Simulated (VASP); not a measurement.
# MnHg (P4/mmm) in VASP: notebook

Runs on MnHg. Level: PBE. Tasks: single point.

Program: VASP 6.6.1. These are calculated values, not measurements. Logs are shortened: lines on timing, memory, paths and dates and some standing lists are left out, and cuts for length are marked.

## 1. The cell of the first run

It takes space group P4/mmm (No. 123, tetragonal). Conventional cell: a = 3.542 Å, b = 3.542 Å, c = 3.569 Å, α = 90.00°, β = 90.00°, γ = 90.00°. Within 4.0 Å of Mn (site symmetry 4/mmm) lie 8 Hg at 3.08 Å and 6 Mn at 3.54 to 3.57 Å. Within 4.0 Å of Hg (site symmetry 4/mmm) lie 8 Mn at 3.08 Å and 6 Hg at 3.54 to 3.57 Å.

## 2. Single point, PBE (22.39 Å³/atom)

Contents of INCAR:

```
ALGO     = Normal         # electronic algorithm
EDIFF    = 1E-6           # SCF threshold, eV
ENCUT    = 520            # plane-wave cutoff, eV
GGA      = PE             # functional
ISIF     = 2              # what is computed and relaxed
ISMEAR   = -1             # smearing method
LASPH    = True           # aspherical terms in the spheres
LCHARG   = False          # write CHGCAR
LREAL    = False          # projectors in reciprocal space
LWAVE    = False          # write WAVECAR
NBANDS   = 20             # bands
NELM     = 100            # most SCF steps
PREC     = Accurate       # precision mode
SIGMA    = 0.05           # smearing width, eV
```

Contents of KPOINTS:

```
k-points
0
Gamma
  12 12 12
```

Contents of POSCAR:

```
MnHg
1.0
    3.5418906304      0.0000000000      0.0000000000
    0.0000000000      3.5418906304      0.0000000000
    0.0000000000      0.0000000000      3.5688210640
Mn Hg
1 1
Direct
    0.5000000000      0.5000000000      0.5000000000
    0.0000000000      0.0000000000      0.0000000000
```

Potentials or basis: VASP PAW PBE potentials, release 64 (Mn_pv, Hg).

Started as:

```console
$ cat potpaw_PBE.64/Mn_pv/POTCAR potpaw_PBE.64/Hg/POTCAR > POTCAR
$ mpirun -np 1 vasp_std > vasp.out
```

OUTCAR:

```text
EDIFF = 1E-6
   ENCUT = 520
   GGA = PE
   ISIF = 2
   ISMEAR = -1
   LASPH = True
   LREAL = False
   NELM = 100
   PREC = Accurate

 ion  position               nearest neighbor table
   1  0.500  0.500  0.500-   2 3.08   2 3.08   2 3.08   2 3.08   2 3.08   2 3.08   2 3.08   2 3.08

   2  0.000  0.000  0.000-   1 3.08   1 3.08   1 3.08   1 3.08   1 3.08   1 3.08   1 3.08   1 3.08

  LATTYP: Found a simple tetragonal cell.
 ALAT       =     3.5418906304
 C/A-ratio  =     1.0076034063

  Lattice vectors:

 A1 = (   3.5418906304,   0.0000000000,   0.0000000000)
 A2 = (   0.0000000000,   3.5418906304,   0.0000000000)
 A3 = (   0.0000000000,   0.0000000000,   3.5688210640)

Analysis of symmetry for initial positions (statically):
=====================================================================
 Subroutine PRICEL returns:
 Original cell was already a primitive cell.

 Routine SETGRP: Setting up the symmetry group for a
 simple tetragonal supercell.

 Subroutine GETGRP returns: Found 16 space group operations
 (whereof 16 operations were pure point group operations)
 out of a pool of 16 trial point group operations.

The static configuration has the point symmetry D_4h.

Analysis of symmetry for dynamics (positions and initial velocities):
=====================================================================
 Subroutine PRICEL returns:
 Original cell was already a primitive cell.

 Routine SETGRP: Setting up the symmetry group for a
 simple tetragonal supercell.

 Subroutine GETGRP returns: Found 16 space group operations
 (whereof 16 operations were pure point group operations)
 out of a pool of 16 trial point group operations.

The dynamic configuration has the point symmetry D_4h.

 Subroutine INISYM returns: Found 16 space group operations
 (whereof 16 operations are pure point group operations),
 and found     1 'primitive' translations

----------------------------------------------------------------------------------------

                                     Primitive cell

  volume of cell :      44.7708

  direct lattice vectors                    reciprocal lattice vectors
     3.541890630  0.000000000  0.000000000     0.282335087  0.000000000  0.000000000
     0.000000000  3.541890630  0.000000000     0.000000000  0.282335087  0.000000000
     0.000000000  0.000000000  3.568821064     0.000000000  0.000000000  0.280204578

  length of vectors
     3.541890630  3.541890630  3.568821064     0.282335087  0.282335087  0.280204578
[... 78 lines left out ...]
   LASPH  =      T    aspherical Exc in radial PAW
   ENCUT  =  520.0 eV  38.22 Ry    6.18 a.u.   6.59  6.59  6.64*2*pi/ulx,y,z
   NELM   =    100;   NELMIN=  2; NELMDL= -5     # of ELM steps
   EDIFF  = 0.1E-05   stopping-criterion for ELM
   LREAL  =      F    real-space projection
   EDIFFG = 0.1E-04   stopping-criterion for IOM
   NSW    =      0    number of steps for IOM
   IBRION =     -1    ionic relax: 0-MD 1-quasi-New 2-CG
   NFREE  =      0    steps in history (QN), initial steepest desc. (CG)
   ISIF   =      2    stress and relaxation
   ISYM   =      2    0-nonsym 1-usesym 2-fastsym
   POTIM  = 0.5000    time-step for ionic-motion
   TEBEG  =    0.0;   TEEND  =   0.0 temperature during run
   PSTRESS=    0.0 pullay stress
   NELECT =      25.0000    total number of electrons
   NUPDOWN=      -1.0000    fix difference up-down
   EMIN   =  10.00;   EMAX   =-10.00  energy-range for DOS
   EFERMI =   0.00;   METHOD = LEGACY
   ISMEAR =    -1;   SIGMA  =   0.05  broadening in eV -4-tet -1-fermi 0-gaus
   EFERMI_NEDOS =   21; number of points for ismear=-14 and -15
   IALGO  =     38    algorithm
   IMIX   =      4    mixing-type and parameters
     AMIX     =   0.40;   BMIX     =  1.00
     AMIX_MAG =   1.60;   BMIX_MAG =  1.00
  volume/ion in A,a.u.               =      22.39       151.06
  Fermi-wavevector in a.u.,A,eV,Ry     =   1.348103  2.547546 24.726987  1.817382
  Thomas-Fermi vector in A             =   2.475799
   LORBIT       =      0    0 simple, 1 ext, 2 COOP (PROOUT), +10 PAW based schemes
   GGA     = PE    functional components
   LHFCALC =     F    Hartree Fock is set to
   AEXX    =    0.0000 exact exchange contribution
   IVDW    =     0    specifies the selected vdW correction
   LEPSILON=     F    determine dielectric tensor
   LRPA    =     F    only Hartree local field effects (RPA)
 non-spin polarized calculation
  energy-cutoff  :      520.00
  volume of cell :       44.77
 maximum number of plane-waves:      1226
 NGX is ok and might be reduce to    28

 number of electron      25.0000026 magnetization

 Free energy of the ion-electron system (eV)
  ---------------------------------------------------
  ext. energy  EPLUGINS =         0.00000000
  ---------------------------------------------------
  free energy    TOTEN  =        -6.11051841 eV

  energy without entropy =       -6.04236305  energy(sigma->0) =       -6.07644073

 E-fermi :   3.0470     XC(G=0): -10.6454

 val. band max:        3.0395426315   @ k =   0.3333   0.0000   0.5000
 cond. band min:       3.0493747273   @ k =   0.1667   0.0833   0.0000
 fundamental gap:      0.0098320958
 Fermi energy:         3.0469864263

 k-point     1 :       0.0000    0.0000    0.0000
  band No.  band energies     occupation
      1     -44.5336      2.00000
      2     -44.5336      2.00000
      3     -44.5333      2.00000
      4      -4.4566      2.00000
      5      -3.8926      2.00000
      6      -3.8818      2.00000
[... 541 lines left out ...]
     19      13.9959      0.00000
     20      14.7640      0.00000

 [... further k-points ...]

------------------------ aborting loop because EDIFF is reached ----------------------------------------

  FORCE on cell =-STRESS in cart. coord.  units (eV):
  Direction    XX          YY          ZZ          XY          YZ          ZX
  --------------------------------------------------------------------------------------
  -------------------------------------------------------------------------------------
  Total       -5.4886837     -5.4886837     -5.4819066      0.0000000      0.0000000     -0.0000000
  in kB     -196.4191014   -196.4191014   -196.1765757      0.0000000      0.0000000     -0.0000000
  external PRESSURE =    -196.3382595 kB  Pullay stress =       0.0000000 kB

 VOLUME and BASIS-vectors are now :
 -----------------------------------------------------------------------------
  energy-cutoff  :      520.00
  volume of cell :       44.77
      direct lattice vectors                 reciprocal lattice vectors
     3.541890630  0.000000000  0.000000000     0.282335087  0.000000000  0.000000000
     0.000000000  3.541890630  0.000000000     0.000000000  0.282335087  0.000000000
     0.000000000  0.000000000  3.568821064     0.000000000  0.000000000  0.280204578

 POSITION                                       TOTAL-FORCE (eV/Angst)
 -----------------------------------------------------------------------------------
      1.77095      1.77095      1.78441         0.000000      0.000000      0.000000
      0.00000      0.00000      0.00000         0.000000      0.000000      0.000000
 -----------------------------------------------------------------------------------
    total drift:                                0.000000      0.000000      0.000000

  FREE ENERGIE OF THE ION-ELECTRON SYSTEM (eV)
  ---------------------------------------------------
  free  energy   TOTEN  =        -6.1105184057 eV

  energy  without entropy=       -6.0423630468  energy(sigma->0) =       -6.07644073
```

OSZICAR:

```text
N       E                     dE             d eps       ncg     rms          rms(c)
DAV:   1     0.219574859248E+03    0.21957E+03   -0.14214E+04  7904   0.133E+03
DAV:   2    -0.353614274601E+00   -0.21993E+03   -0.21230E+03  7936   0.367E+02
DAV:   3    -0.710825712011E+01   -0.67546E+01   -0.67059E+01  8752   0.749E+01
DAV:   4    -0.716327143432E+01   -0.55014E-01   -0.55006E-01  8420   0.643E+00
DAV:   5    -0.716428764762E+01   -0.10162E-02   -0.10162E-02  8852   0.788E-01    0.947E+00
DAV:   6    -0.887826217775E+01   -0.17140E+01   -0.43870E+01  8548   0.363E+01    0.171E+01
DAV:   7    -0.611565157593E+01    0.27626E+01   -0.21041E+01  8500   0.303E+01    0.301E+00
DAV:   8    -0.611298532093E+01    0.26663E-02   -0.18033E-01  8060   0.306E+00    0.159E+00
DAV:   9    -0.611087532388E+01    0.21100E-02   -0.20984E-02  8552   0.119E+00    0.171E-01
DAV:  10    -0.611048723574E+01    0.38809E-03   -0.11597E-03  8652   0.318E-01    0.668E-02
DAV:  11    -0.611051701460E+01   -0.29779E-04   -0.35126E-04  8544   0.142E-01    0.248E-02
DAV:  12    -0.611051840657E+01   -0.13920E-05   -0.26667E-05  8372   0.477E-02    0.217E-02
DAV:  13    -0.611051822154E+01    0.18504E-06   -0.10487E-05  8400   0.307E-02    0.558E-03
DAV:  14    -0.611051840567E+01   -0.18413E-06   -0.72021E-07  4532   0.875E-03
   1 F= -.61105184E+01 E0= -.60764407E+01  d E =-.681554E-01
```

Run time: 55 s. Hardware: 1 thread of Intel Xeon 6975P-C (Granite Rapids), shared host; peak memory 0.29 GiB.

What came out:

```yaml
Free_energy: -6.1105 eV
Pressure: -19.6 GPa
Band_gap_on_the_k_mesh: zero (an odd number of electrons rules out a gap without spin polarisation)
```

Caveat: the cell stands under tension; spin-orbit coupling is left out, which moves the levels of the heavy elements; the run has no spin polarisation. Spin polarisation is off, so any magnetic state and its effect on volume and gap are missing.

## 3. Single point, PBE, collinear spin, ferromagnetic start (11.82 Å³/atom)

This run uses another cell than the first one, of 11.82 Å³/atom.

Contents of INCAR:

```
  PREC = Accurate
  ENCUT = 520
  EDIFF = 1E-7
  ISMEAR = -1
  SIGMA = 0.05
  LREAL = False
  LASPH = True
  NELM = 150
  ALGO = Normal
  ISIF = 2
  LWAVE = False
  LCHARG = False
  ISPIN = 2
  MAGMOM = 4 0
  LORBIT = 11
  LMAXMIX = 4
  GGA = PE
  NBANDS = 24
```

Contents of KPOINTS:

```
Automatic mesh
0
Gamma
  12 12 12
```

Contents of POSCAR:

```
MnHg
1.0
    2.8627260329      0.0000000000      0.0000000000
    0.0000000000      2.8627260329      0.0000000000
    0.0000000000      0.0000000000      2.8844925021
Mn Hg
1 1
Direct
    0.5000000000      0.5000000000      0.5000000000
    0.0000000000      0.0000000000      0.0000000000
```

Potentials or basis: VASP PAW PBE potentials, release 64 (Mn_pv, Hg).

Started as:

```console
$ cat potpaw_PBE.64/Mn_pv/POTCAR potpaw_PBE.64/Hg/POTCAR > POTCAR
$ mpirun -np 1 vasp_std > vasp.out
```

OUTCAR:

```text
PREC = Accurate
   ENCUT = 520
   EDIFF = 1E-7
   ISMEAR = -1
   LREAL = False
   LASPH = True
   NELM = 150
   ISIF = 2
   ISPIN = 2
   LORBIT = 11
   GGA = PE

 ion  position               nearest neighbor table
   1  0.500  0.500  0.500-   2 2.49   2 2.49   2 2.49   2 2.49   2 2.49   2 2.49   2 2.49   2 2.49

   2  0.000  0.000  0.000-   1 2.49   1 2.49   1 2.49   1 2.49   1 2.49   1 2.49   1 2.49   1 2.49

  LATTYP: Found a simple tetragonal cell.
 ALAT       =     2.8627260329
 C/A-ratio  =     1.0076034063

  Lattice vectors:

 A1 = (   2.8627260329,   0.0000000000,   0.0000000000)
 A2 = (   0.0000000000,   2.8627260329,   0.0000000000)
 A3 = (   0.0000000000,   0.0000000000,   2.8844925021)

Analysis of symmetry for initial positions (statically):
=====================================================================
 Subroutine PRICEL returns:
 Original cell was already a primitive cell.

 Routine SETGRP: Setting up the symmetry group for a
 simple tetragonal supercell.

 Subroutine GETGRP returns: Found 16 space group operations
 (whereof 16 operations were pure point group operations)
 out of a pool of 16 trial point group operations.

The static configuration has the point symmetry D_4h.

Analysis of symmetry for dynamics (positions and initial velocities):
=====================================================================
 Subroutine PRICEL returns:
 Original cell was already a primitive cell.

 Routine SETGRP: Setting up the symmetry group for a
 simple tetragonal supercell.

 Subroutine GETGRP returns: Found 16 space group operations
 (whereof 16 operations were pure point group operations)
 out of a pool of 16 trial point group operations.

The dynamic configuration has the point symmetry D_4h.

Analysis of structural, dynamic, and magnetic symmetry:
[... 152 lines left out ...]
  ---------------------------------------------------
  ext. energy  EPLUGINS =         0.00000000
  ---------------------------------------------------
  free energy    TOTEN  =        -5.84799987 eV

  energy without entropy =       -5.83629095  energy(sigma->0) =       -5.84214541

 E-fermi :  10.0295     XC(G=0): -14.2235

 val. band max:       10.0196722139   @ k =   0.1667   0.0000   0.5000
 cond. band min:      10.0319188922   @ k =   0.5000   0.3333   0.0000
 fundamental gap:      0.0122466782
 Fermi energy:        10.0294985025

 spin component 1

 k-point     1 :       0.0000    0.0000    0.0000
  band No.  band energies     occupation
      1     -38.7636      1.00000
      2     -38.7514      1.00000
      3     -38.7514      1.00000
      4      -2.6234      1.00000
      5      -0.7446      1.00000
      6      -0.7282      1.00000
[... 637 lines left out ...]
     23      35.0003      0.00000
     24      35.8723      0.00000

 [... further k-points ...]

 spin component 2

 k-point     1 :       0.0000    0.0000    0.0000
  band No.  band energies     occupation
      1     -36.2050      1.00000
      2     -36.1957      1.00000
      3     -36.1957      1.00000
      4      -2.4802      1.00000
      5      -0.7112      1.00000
      6      -0.6902      1.00000
[... 637 lines left out ...]
     23      35.4545      0.00000
     24      36.2354      0.00000

 [... further k-points ...]

------------------------ aborting loop because EDIFF is reached ----------------------------------------

  FORCE on cell =-STRESS in cart. coord.  units (eV):
  Direction    XX          YY          ZZ          XY          YZ          ZX
  --------------------------------------------------------------------------------------
  -------------------------------------------------------------------------------------
  Total       15.1590078     15.1590078     15.2047302     -0.0000000      0.0000000      0.0000000
  in kB     1027.4303027   1027.4303027   1030.5292243     -0.0000000      0.0000000      0.0000000
  external PRESSURE =    1028.4632766 kB  Pullay stress =       0.0000000 kB

 VOLUME and BASIS-vectors are now :
 -----------------------------------------------------------------------------
  energy-cutoff  :      520.00
  volume of cell :       23.64
      direct lattice vectors                 reciprocal lattice vectors
     2.862726033  0.000000000  0.000000000     0.349317395  0.000000000  0.000000000
     0.000000000  2.862726033  0.000000000     0.000000000  0.349317395  0.000000000
     0.000000000  0.000000000  2.884492502     0.000000000  0.000000000  0.346681435

 POSITION                                       TOTAL-FORCE (eV/Angst)
 -----------------------------------------------------------------------------------
      1.43136      1.43136      1.44225         0.000000      0.000000      0.000000
      0.00000      0.00000      0.00000         0.000000      0.000000      0.000000
 -----------------------------------------------------------------------------------
    total drift:                                0.000000      0.000000     -0.000000

  FREE ENERGIE OF THE ION-ELECTRON SYSTEM (eV)
  ---------------------------------------------------
  free  energy   TOTEN  =        -5.8479998700 eV

  energy  without entropy=       -5.8362909522  energy(sigma->0) =       -5.84214541

 total charge

# of ion       s       p       d       tot
------------------------------------------
    1        0.332   6.370   5.390  12.092
    2        0.930   0.931   9.368  11.229
--------------------------------------------------
tot          1.262   7.301  14.758  23.321

 magnetization (x)

# of ion       s       p       d       tot
------------------------------------------
    1        0.003  -0.000   2.418   2.421
    2       -0.037  -0.054   0.067  -0.024
--------------------------------------------------
tot         -0.033  -0.055   2.485   2.397
```

OSZICAR:

```text
N       E                     dE             d eps       ncg     rms          rms(c)
DAV:   1     0.236800830983E+03    0.23680E+03   -0.13651E+04 19592   0.130E+03
DAV:   2     0.184203791985E+01   -0.23496E+03   -0.22389E+03 19768   0.364E+02
DAV:   3    -0.599414088583E+01   -0.78362E+01   -0.78031E+01 21696   0.730E+01
DAV:   4    -0.603473439758E+01   -0.40594E-01   -0.40591E-01 21312   0.511E+00
DAV:   5    -0.603506569798E+01   -0.33130E-03   -0.33130E-03 22448   0.437E-01    0.252E+01
DAV:   6    -0.588944210118E+01    0.14562E+00   -0.14002E+00 21824   0.116E+01    0.124E+01
DAV:   7    -0.583818352180E+01    0.51259E-01   -0.61036E-01 21744   0.839E+00    0.958E+00
DAV:   8    -0.584606881518E+01   -0.78853E-02   -0.25622E-01 21704   0.450E+00    0.212E+00
DAV:   9    -0.584492491895E+01    0.11439E-02   -0.26564E-02 20744   0.140E+00    0.925E-01
DAV:  10    -0.584790250327E+01   -0.29776E-02   -0.14545E-03 22416   0.444E-01    0.107E-01
DAV:  11    -0.584799317190E+01   -0.90669E-04   -0.15964E-04 20624   0.876E-02    0.361E-02
DAV:  12    -0.584799909274E+01   -0.59208E-05   -0.71658E-06 22976   0.244E-02    0.135E-02
DAV:  13    -0.584800001805E+01   -0.92531E-06   -0.98414E-07 20408   0.961E-03    0.833E-03
DAV:  14    -0.584799985740E+01    0.16065E-06   -0.36970E-07 19848   0.626E-03    0.212E-03
DAV:  15    -0.584799987004E+01   -0.12638E-07   -0.47802E-08 11584   0.205E-03
   1 F= -.58479999E+01 E0= -.58421454E+01  d E =-.117089E-01  mag=     2.4356
```

Run time: 64 s. Hardware: 1 thread of Intel Xeon 6975P-C (Granite Rapids), shared host; peak memory 0.28 GiB.

What came out:

- Free energy: -5.8480 eV
- Pressure: 102.8 GPa
- Net moment: 2.44 μB per cell
- Site moments: Mn +2.42; Hg -0.02 μB
- Valence electrons inside the program's atomic spheres: Mn 12.09; Hg 11.23

Stress tensor (GPa, compression positive):
```
102.74   0.00   0.00
  0.00 102.74   0.00
  0.00   0.00 103.05
```

Levels at points of the mesh, in eV from the Fermi level:
Spin up:
```tsv
k point	band 11	band 12	band 13	band 14	band 15	band 16	band 17	band 18
(0.00, 0.00, 0.00)	-1.90	-0.42	-0.42	-0.42	7.07	7.35	7.35	16.44
(0.50, 0.00, 0.00)	-3.19	-2.22	-2.18	-1.10	0.50	14.96	15.21	15.31
(0.50, 0.50, 0.00)	-1.98	-1.42	-0.29	-0.29	-0.15	4.39	7.64	14.38
(0.00, 0.00, 0.50)	-3.19	-2.17	-2.17	-1.08	0.40	15.11	15.11	15.41
(0.50, 0.00, 0.50)	-2.03	-1.48	-0.30	-0.28	-0.19	4.33	7.55	14.49
(0.50, 0.50, 0.50)	-4.31	-0.14	-0.09	3.63	7.07	7.07	7.14	8.49
```
Spin down:
| k point | band 8 | band 9 | band 10 | band 11 | band 12 | band 13 | band 14 | band 15 |
| --- | --- | --- | --- | --- | --- | --- | --- | --- |
| (0.00, 0.00, 0.00) | -7.84 | -7.80 | -0.24 | -0.19 | 1.95 | 1.95 | 1.97 | 7.38 |
| (0.50, 0.00, 0.00) | -7.51 | -6.09 | -4.45 | -1.53 | -0.15 | -0.06 | 1.32 | 2.55 |
| (0.50, 0.50, 0.00) | -6.50 | -3.33 | -1.82 | -1.82 | 0.38 | 1.94 | 1.94 | 2.08 |
| (0.00, 0.00, 0.50) | -7.49 | -6.13 | -4.59 | -1.55 | -0.07 | -0.07 | 1.37 | 2.46 |
| (0.50, 0.00, 0.50) | -6.54 | -3.43 | -1.90 | -1.86 | 0.30 | 1.95 | 1.95 | 2.05 |
| (0.50, 0.50, 0.50) | -6.43 | -3.01 | -3.00 | -3.00 | 2.12 | 2.14 | 3.60 | 8.27 |

Caveat: the cell stands under pressure; spin-orbit coupling is left out, which moves the levels of the heavy elements.
